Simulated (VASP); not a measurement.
# TaP3 (P6_3/mcm) in VASP: notebook

The runs below take TaP3 through single point, relaxation of cell and atoms, with PBE.

Program: VASP 6.6.1. These are calculated values, not measurements. Logs are shortened: lines on timing, memory, paths and dates and some standing lists are left out, and cuts for length are marked.

## Step 1: The cell of the first run

It takes space group P6_3/mcm (No. 193, hexagonal). The conventional cell has a = 4.863 Å, b = 4.863 Å, c = 6.550 Å, α = 90.00°, β = 90.00°, γ = 120.00°. Ta (site symmetry -3m) has 12 P at 2.56 to 3.32 Å and 2 Ta at 3.27 Å within 3.4 Å. Within 3.5 Å of P (site symmetry m2m) lie 8 P at 2.56 to 3.41 Å and 4 Ta at 2.56 to 3.32 Å.

## Step 2: Single point, PBE

Input file INCAR:

```
SYSTEM = TaP3
PREC = Accurate
ENCUT = 520
EDIFF = 1E-6
ISMEAR = 0
SIGMA = 0.1
LREAL = .False.
LASPH = .True.
NELM = 60
ALGO = Normal
ISIF = 2
LWAVE = .False.
LCHARG = .True.
GGA = PE
LELF = .True.
LVHAR = .True.
NBANDS = 36
```

Input file KPOINTS:

```
Automatic mesh
0
Gamma
  6 6 4
  0 0 0
```

Input file POSCAR:

```
TaP3
1.0
    4.8631835319      0.0000000000      0.0000000000
   -2.4315917660      4.2116404818      0.0000000000
    0.0000000000      0.0000000000      6.5499697596
Ta P
2 6
Direct
    0.0000000000      0.0000000000      0.0000000000
    0.0000000000      0.0000000000      0.5000000000
    0.4049906403      0.4049906403      0.2500000000
    0.0000000000      0.4049906403      0.7500000000
    0.5950093597      0.0000000000      0.2500000000
    0.5950093597      0.5950093597      0.7500000000
    0.0000000000      0.5950093597      0.2500000000
    0.4049906403      0.0000000000      0.7500000000
```

Potentials or basis: VASP PAW PBE potentials, release 64 (Ta_pv, P).

Launch:

```
$ cat potpaw_PBE.64/Ta_pv/POTCAR potpaw_PBE.64/P/POTCAR > POTCAR
$ mpirun -np 1 vasp_std > vasp.out
```

OUTCAR:

```text
SYSTEM = TaP3
   PREC = Accurate
   ENCUT = 520
   EDIFF = 1E-6
   ISMEAR = 0
   LREAL = .False.
   LASPH = .True.
   NELM = 60
   ISIF = 2
   GGA = PE

 ion  position               nearest neighbor table
   1  0.000  0.000  0.000-   3 2.56   6 2.56   4 2.56   7 2.56   5 2.56   8 2.56   2 3.27   2 3.27

   2  0.000  0.000  0.500-   3 2.56   6 2.56   4 2.56   7 2.56   5 2.56   8 2.56   1 3.27   1 3.27

   3  0.405  0.405  0.250-   5 2.56   7 2.56   5 2.56   7 2.56   1 2.56   2 2.56
   4  0.000  0.405  0.750-   8 2.56   8 2.56   6 2.56   6 2.56   1 2.56   2 2.56
   5  0.595  0.000  0.250-   7 2.56   3 2.56   7 2.56   3 2.56   2 2.56   1 2.56
   6  0.595  0.595  0.750-   8 2.56   4 2.56   8 2.56   4 2.56   1 2.56   2 2.56
   7  0.000  0.595  0.250-   5 2.56   5 2.56   3 2.56   3 2.56   2 2.56   1 2.56
   8  0.405  0.000  0.750-   4 2.56   6 2.56   4 2.56   6 2.56   1 2.56   2 2.56

  LATTYP: Found a hexagonal cell.
 ALAT       =     4.8631835319
 C/A-ratio  =     1.3468481534

  Lattice vectors:

 A1 = (   4.8631835319,   0.0000000000,   0.0000000000)
 A2 = (  -2.4315917660,   4.2116404818,   0.0000000000)
 A3 = (   0.0000000000,   0.0000000000,   6.5499697596)

Analysis of symmetry for initial positions (statically):
=====================================================================
 Subroutine PRICEL returns:
 Original cell was already a primitive cell.

 Routine SETGRP: Setting up the symmetry group for a
 hexagonal supercell.

 Subroutine GETGRP returns: Found 24 space group operations
 (whereof 12 operations were pure point group operations)
 out of a pool of 24 trial point group operations.

The static configuration has the point symmetry D_3d.
 The point group associated with its full space group is D_6h.

Analysis of symmetry for dynamics (positions and initial velocities):
=====================================================================
 Subroutine PRICEL returns:
 Original cell was already a primitive cell.

 Routine SETGRP: Setting up the symmetry group for a
 hexagonal supercell.

 Subroutine GETGRP returns: Found 24 space group operations
 (whereof 12 operations were pure point group operations)
 out of a pool of 24 trial point group operations.

The dynamic configuration has the point symmetry D_3d.
 The point group associated with its full space group is D_6h.

 Subroutine INISYM returns: Found 24 space group operations
 (whereof 12 operations are pure point group operations),
 and found     1 'primitive' translations
[... 107 lines left out ...]
   IBRION =     -1    ionic relax: 0-MD 1-quasi-New 2-CG
   NFREE  =      0    steps in history (QN), initial steepest desc. (CG)
   ISIF   =      2    stress and relaxation
   ISYM   =      2    0-nonsym 1-usesym 2-fastsym
   POTIM  = 0.5000    time-step for ionic-motion
   TEBEG  =    0.0;   TEEND  =   0.0 temperature during run
   PSTRESS=    0.0 pullay stress
   NELECT =      52.0000    total number of electrons
   NUPDOWN=      -1.0000    fix difference up-down
   EMIN   =  10.00;   EMAX   =-10.00  energy-range for DOS
   EFERMI =   0.00;   METHOD = LEGACY
   ISMEAR =     0;   SIGMA  =   0.10  broadening in eV -4-tet -1-fermi 0-gaus
   EFERMI_NEDOS =   21; number of points for ismear=-14 and -15
   IALGO  =     38    algorithm
   IMIX   =      4    mixing-type and parameters
     AMIX     =   0.40;   BMIX     =  1.00
     AMIX_MAG =   1.60;   BMIX_MAG =  1.00
  volume/ion in A,a.u.               =      16.77       113.17
  Fermi-wavevector in a.u.,A,eV,Ry     =   1.193637  2.255646 19.385156  1.424769
  Thomas-Fermi vector in A             =   2.329646
   LORBIT       =      0    0 simple, 1 ext, 2 COOP (PROOUT), +10 PAW based schemes
   GGA     = PE    functional components
   LHFCALC =     F    Hartree Fock is set to
   AEXX    =    0.0000 exact exchange contribution
   IVDW    =     0    specifies the selected vdW correction
   LEPSILON=     F    determine dielectric tensor
   LRPA    =     F    only Hartree local field effects (RPA)
 non-spin polarized calculation
 Gauss-broadening in eV      SIGMA  =   0.10
  energy-cutoff  :      520.00
  volume of cell :      134.16
 maximum number of plane-waves:      3642
   NGX = 19   NGY = 19   NGZ = 25

 number of electron      52.0000003 magnetization

 Free energy of the ion-electron system (eV)
  ---------------------------------------------------
  ext. energy  EPLUGINS =         0.00000000
  ---------------------------------------------------
  free energy    TOTEN  =       -54.37151268 eV

  energy without entropy =      -54.35262156  energy(sigma->0) =      -54.36206712

 E-fermi :   7.5476     XC(G=0): -11.2309

 val. band max:        7.4863857002   @ k =   0.3333   0.0000   0.0000
 cond. band min:       7.5559322727   @ k =   0.5000   0.0000   0.2500
 fundamental gap:      0.0695465725
 Fermi energy:         7.5476435593

 k-point     1 :       0.0000    0.0000    0.0000
  band No.  band energies     occupation
      1     -27.5804      2.00000
      2     -27.5795      2.00000
      3     -27.5795      2.00000
      4     -27.5500      2.00000
      5     -27.5500      2.00000
      6     -27.3348      2.00000
[... 808 lines left out ...]
     35      10.1722      0.00000
     36      10.1722      0.00000

------------------------ aborting loop because EDIFF is reached ----------------------------------------

  FORCE on cell =-STRESS in cart. coord.  units (eV):
  Direction    XX          YY          ZZ          XY          YZ          ZX
  --------------------------------------------------------------------------------------
  -------------------------------------------------------------------------------------
  Total       -0.0588789     -0.0588789      0.0391218      0.0000000      0.0000000      0.0000000
  in kB       -0.7031673     -0.7031673      0.4672166      0.0000000      0.0000000      0.0000000
  external PRESSURE =      -0.3130393 kB  Pullay stress =       0.0000000 kB

 VOLUME and BASIS-vectors are now :
 -----------------------------------------------------------------------------
  energy-cutoff  :      520.00
  volume of cell :      134.16
      direct lattice vectors                 reciprocal lattice vectors
     4.863183532  0.000000000  0.000000000     0.205626622  0.118718585  0.000000000
    -2.431591766  4.211640482  0.000000000     0.000000000  0.237437171  0.000000000
     0.000000000  0.000000000  6.549969760     0.000000000  0.000000000  0.152672461

 POSITION                                       TOTAL-FORCE (eV/Angst)
 -----------------------------------------------------------------------------------
      0.00000      0.00000      0.00000        -0.000000      0.000000     -0.000000
      0.00000      0.00000      3.27498        -0.000000      0.000000     -0.000000
      0.98477      1.70567      1.63749         0.005014      0.008684      0.000000
     -0.98477      1.70567      4.91248        -0.005014      0.008684     -0.000000
      2.89364      0.00000      1.63749        -0.010028      0.000000     -0.000000
      1.44682      2.50597      4.91248        -0.005014     -0.008684     -0.000000
     -1.44682      2.50597      1.63749         0.005014     -0.008684      0.000000
      1.96954      0.00000      4.91248         0.010028      0.000000      0.000000
 -----------------------------------------------------------------------------------
    total drift:                                0.000000      0.000000      0.000000

  FREE ENERGIE OF THE ION-ELECTRON SYSTEM (eV)
  ---------------------------------------------------
  free  energy   TOTEN  =       -54.3715126829 eV

  energy  without entropy=      -54.3526215568  energy(sigma->0) =      -54.36206712
```

stdout:

```text
POSCAR found type information on POSCAR TaP
 POSCAR found :  2 types and       8 ions
 scaLAPACK will be used
 LDA part: xc-table for (Slater+PW92), standard interpolation
 POSCAR, INCAR and KPOINTS ok, starting setup
 FFT: planning ... GRIDC
 FFT: planning ... GRID_SOFT
 FFT: planning ... GRID
 WAVECAR not read
 entering main loop
```

Wall time 1.8 min (1 thread of Intel Xeon 8259CL, shared host); peak memory 0.28 GiB.

What came out:

* Free energy: -54.3715 eV
* Pressure: 0.0 GPa
* Largest force: 0.010 eV/Å
* Band gap on the k mesh: zero (bands 26 and 27 overlap by 0.79 eV)

Forces on the atoms (eV/Å):
```
Ta   0.000  0.000  0.000
Ta   0.000  0.000  0.000
P    0.005  0.009  0.000
P   -0.005  0.009  0.000
P   -0.010  0.000  0.000
P   -0.005 -0.009  0.000
P    0.005 -0.009  0.000
P    0.010  0.000  0.000
```

Stress tensor (GPa, compression positive):
```
-0.07  0.00  0.00
 0.00 -0.07  0.00
 0.00  0.00  0.05
```

Caveat: spin-orbit coupling is left out, which moves the levels of the heavy elements.

## Step 3: Single point, PBE

This run uses another cell than the first one, of 17.97 Å³/atom.

Input file INCAR:

```
ALGO     = Normal         # electronic algorithm
EDIFF    = 1E-6           # SCF threshold, eV
ENCUT    = 520            # plane-wave cutoff, eV
GGA      = PE             # functional
ISIF     = 2              # what is computed and relaxed
ISMEAR   = 0              # smearing method
LASPH    = True           # aspherical terms in the spheres
LCHARG   = True           # write CHGCAR
LELF     = True           # ELF
LREAL    = False          # projectors in reciprocal space
LVHAR    = True         
LWAVE    = False          # write WAVECAR
NBANDS   = 36             # bands
NELM     = 60             # most SCF steps
PREC     = Accurate       # precision mode
SIGMA    = 0.1            # smearing width, eV
```

Input file KPOINTS:

```
k-points
0
Gamma
  6 6 4
```

Input file POSCAR:

```
TaP3
1.0
    5.6852440124      0.0000000000      0.0000000000
   -2.8426220063      4.9235657415      0.0000000000
    0.0000000000      0.0000000000      5.1360341087
Ta P
2 6
Direct
    0.0000000000      0.0000000000      0.0000000000
    0.0000000000      0.0000000000      0.5000000000
    0.3115000000      0.3115000000      0.2500000000
    0.0000000000      0.3115000000      0.7500000000
    0.6885000000      0.0000000000      0.2500000000
    0.6885000000      0.6885000000      0.7500000000
    0.0000000000      0.6885000000      0.2500000000
    0.3115000000      0.0000000000      0.7500000000
```

Potentials or basis: VASP PAW PBE potentials, release 64 (Ta_pv, P).

Launch:

```
$ cat potpaw_PBE.64/Ta_pv/POTCAR potpaw_PBE.64/P/POTCAR > POTCAR
$ mpirun -np 1 vasp_std > vasp.out
```

Wall time 2 min (1 thread of Intel Xeon 8259CL, shared host); peak memory 0.29 GiB.

It converged, with:

* Free energy: -43.6363 eV
* Pressure: 53.4 GPa
* Largest force: 8.115 eV/Å
* Band gap on the k mesh: zero (bands 26 and 27 overlap by 1.53 eV)

Forces on the atoms (eV/Å):
```
Ta   0.000  0.000  0.000
Ta   0.000  0.000  0.000
P    4.058  7.028  0.000
P   -4.058  7.028  0.000
P   -8.115  0.000  0.000
P   -4.058 -7.028  0.000
P    4.058 -7.028  0.000
P    8.115  0.000  0.000
```

Stress tensor (GPa, compression positive):
```
46.69  0.00  0.00
 0.00 46.69  0.00
 0.00  0.00 66.95
```

Levels at points of the mesh, in eV from the Fermi level:
| k point | band 24 | band 25 | band 26 | band 27 | band 28 | band 29 |
| --- | --- | --- | --- | --- | --- | --- |
| (0.00, 0.00, 0.00) | -0.64 | -0.64 | -0.48 | -0.05 | 0.41 | 2.82 |
| (0.50, 0.00, 0.00) | -1.16 | -0.87 | 0.22 | 0.23 | 0.38 | 2.04 |
| (0.00, 0.00, 0.50) | -1.72 | -1.59 | -1.59 | 1.47 | 1.47 | 1.47 |
| (0.50, 0.00, 0.50) | -1.64 | 0.74 | 0.74 | 1.39 | 1.39 | 1.50 |

Caveat: the stress differs along the axes, from 47 to 67 GPa; spin-orbit coupling is left out, which moves the levels of the heavy elements; forces of over 1 eV/Å act on the atoms, so gaps and moduli don't describe the material at rest.

(Part 1 of 2 ends here.)

The gap in the log of VASP goes by the Fermi energy; the results here count the filled bands.